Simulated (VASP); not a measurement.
Here is a VASP 6.6.1 calculation.

INCAR

```
AGGAC    = 1.0          
AGGAX    = 1.0          
ALDAC    = 0.0          
ALDAX    = 1.0          
ALGO     = Normal         # electronic algorithm
EDIFF    = 1E-7           # SCF threshold, eV
EDIFFG   = -0.02          # ionic threshold
ENCUT    = 600            # plane-wave cutoff, eV
GGA      = B5             # functional
GGA_COMPAT= F            
IBRION   = 2              # ionic algorithm
ISIF     = 3              # what is computed and relaxed
ISMEAR   = -1             # smearing method
IVDW     = 12             # dispersion correction
LASPH    = T              # aspherical terms in the spheres
LCHARG   = F              # write CHGCAR
LREAL    = F              # projectors in reciprocal space
LWAVE    = F              # write WAVECAR
NELM     = 120            # most SCF steps
NELMIN   = 4            
NSW      = 80             # ionic steps
PREC     = Accurate       # precision mode
SIGMA    = 0.15           # smearing width, eV
VDW_A1   = 0.4298       
VDW_A2   = 4.2359       
VDW_S6   = 1.0          
VDW_S8   = 2.6996
```

KPOINTS

```
k-points
0
Gamma
  14 14 14
```

The input POSCAR:

```
Cu
1.0
   -1.4427930000      1.4427930000      1.3760810000
    1.4427930000     -1.4427930000      1.3760810000
    1.4427930000      1.4427930000     -1.3760810000
Cu
1
Direct
    0.0000000000      0.0000000000      0.0000000000
```

Potentials or basis: VASP PAW PBE potentials, release 64 (Cu).

Launch:

```console
$ cat potpaw_PBE.64/Cu/POTCAR > POTCAR
$ mpirun -np 1 vasp_std > vasp.out
```

(1) What does it give for the dispersion energy per atom?

(2) What does it give for the relaxed volume?

Results:

(1) -1.391 eV.

(2) 11.21 Å³/atom.

Caveat: the dispersion term is far too large for a dense solid, which distorts pressure and volume; the PAW data sets were made with another functional, which shifts forces and pressure a little.

Timing: the BLYP+D3(BJ) cell relaxation behind this took 83 s of wall time on one MPI rank of Intel Xeon 8481C. The host was shared with other jobs.
